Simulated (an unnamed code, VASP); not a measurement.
# CdSe: VASP beside the unnamed code

INCAR

```
ALGO = Normal
EDIFF = 1E-7
ENCUT = 520
GGA = PE
GGA_COMPAT = F
ISIF = 2
ISMEAR = -1
LASPH = T
LCHARG = F
LORBIT = 11
LORBMOM = T
LREAL = F
LSORBIT = T
LWAVE = F
MAGMOM = 0 0 0 0 0 0
NBANDS = 30
NELM = 150
PREC = Accurate
SIGMA = 0.05
```

The input KPOINTS:

```
k-points
0
Gamma
  8 8 8
```

Contents of POSCAR:

```
CdSe
1.0
    0.0000000000      3.0287759606      3.0287759606
    3.0287759606      0.0000000000      3.0287759606
    3.0287759606      3.0287759606      0.0000000000
Cd Se
1 1
Direct
    0.0000000000      0.0000000000      0.0000000000
    0.2500000000      0.2500000000      0.2500000000
```

input.yaml

```yaml
crystal:
  lattice:
    - [0.0, 3.0287759606, 3.0287759606]
    - [3.0287759606, 0.0, 3.0287759606]
    - [3.0287759606, 3.0287759606, 0.0]
  atoms:
    - { symbol: Cd, position: [0.0, 0.0, 0.0] }
    - { symbol: Se, position: [0.25, 0.25, 0.25] }
hamiltonian:
  xc: pbe
  pseudopotentials: { kind: paw_fr }
magnetization:
  noncollinear: true
  spin_orbit: true
kpoints:
  mp_grid: { grid: [8, 8, 8] }
scf:
  occupations: { method: fermi_dirac, width: 0.05 }
output:
  forces: true
  stress: true
  eigenvalues: true
  write_density: true
  write_potential: true
  elf: true
  volumetric_format: npy
```

Alike in both runs: task single point; functional PBE; k mesh 8 × 8 × 8; occupations fermi-dirac, width 0.05 eV; non-collinear spin, spin-orbit coupling.

```csv
,VASP,unnamed code
version,VASP 6.6.1,unnamed code
potentials or method,"VASP PAW PBE potentials, release 64 (Cd, Se)",unnamed-code PAW
plane-wave cutoff (eV),520,420
valence electrons in the cell,18,36
```

```csv
,VASP,unnamed code,unnamed code less VASP
pressure (GPa),3.9,3.5,-0.37
```

The functional is the same, so the differences come from potentials, cutoffs and numerics. VASP's potentials hold 18 valence electrons a cell and the unnamed code's 36, so a difference there can come from the potentials and not from the codes.

How long it took:

- unnamed code: 5.5 s of wall time on 2 threads of an Intel Xeon 6975P-C (Granite Rapids), started by `dft run input.yaml --threads 2 --pin off --max-ram 5120MiB --backend cpu --events-out ev --progress --plain --runs-dir out`.

Each run was timed once on a shared host, so it is rough. A run may also have computed things that aren't shown. The unnamed code was a development build. These times show the scale of the cost.
